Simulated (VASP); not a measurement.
Set up this calculation in VASP 6.6.1, as the native input.

```yaml
Task: single point
Functional: PBE
Potentials_or_basis: VASP PAW PBE potentials, release 64 (Co, Sn_d)
Cutoff: 520 eV
k_mesh: 9 × 9 × 8
Occupations: fermi-dirac, width 0.15 eV
Spin: no spin polarisation
Dipole_correction: no
Further_INCAR_settings: ALGO = Fast; EDIFF = 1e-07; NBANDS = 44
```

The structure of CoSn lies in POSCAR:

```
CoSn
1.0
    5.2874081735      0.0000000000      0.0000000000
   -2.6437040868      4.5790297985      0.0000000000
    0.0000000000      0.0000000000      4.2572326471
Co Sn
3 3
Direct
    0.0000000000      0.5000000000      0.0000000000
    0.5000000000      0.5000000000      0.0000000000
    0.5000000000      0.0000000000      0.0000000000
    0.6666666667      0.3333333333      0.5000000000
    0.3333333333      0.6666666667      0.5000000000
    0.0000000000      0.0000000000      0.0000000000
```

These files were run (other wordings do the same):

INCAR

```
PREC = Accurate ; ENCUT = 520
EDIFF = 1E-7 ; ISMEAR = -1
SIGMA = 0.15 ; LREAL = F
LASPH = T ; NELM = 60
ALGO = Fast ; ISIF = 2
LWAVE = F ; LCHARG = F
GGA = PE ; NBANDS = 44
```

KPOINTS

```
regular mesh
0
Gamma
  9 9 8
```

Potentials or basis: VASP PAW PBE potentials, release 64 (Co, Sn_d).

Command:

```bash
$ cat potpaw_PBE.64/Co/POTCAR potpaw_PBE.64/Sn_d/POTCAR > POTCAR
$ mpirun -np 1 vasp_std > vasp.out
```

Results of the run:

- Pressure: -0.1 GPa
- Band gap on the k mesh: zero (an odd number of electrons rules out a gap without spin polarisation)

Caveat: spin-orbit coupling is left out, which moves the levels of the heavy elements; the run has no spin polarisation.

Run time: 6 min on 1 thread of Intel(R) Xeon(R) Platinum 8259CL CPU @ 2.50GHz (Skylake/Cascade Lake) (shared host), peak memory 0.36 GiB.
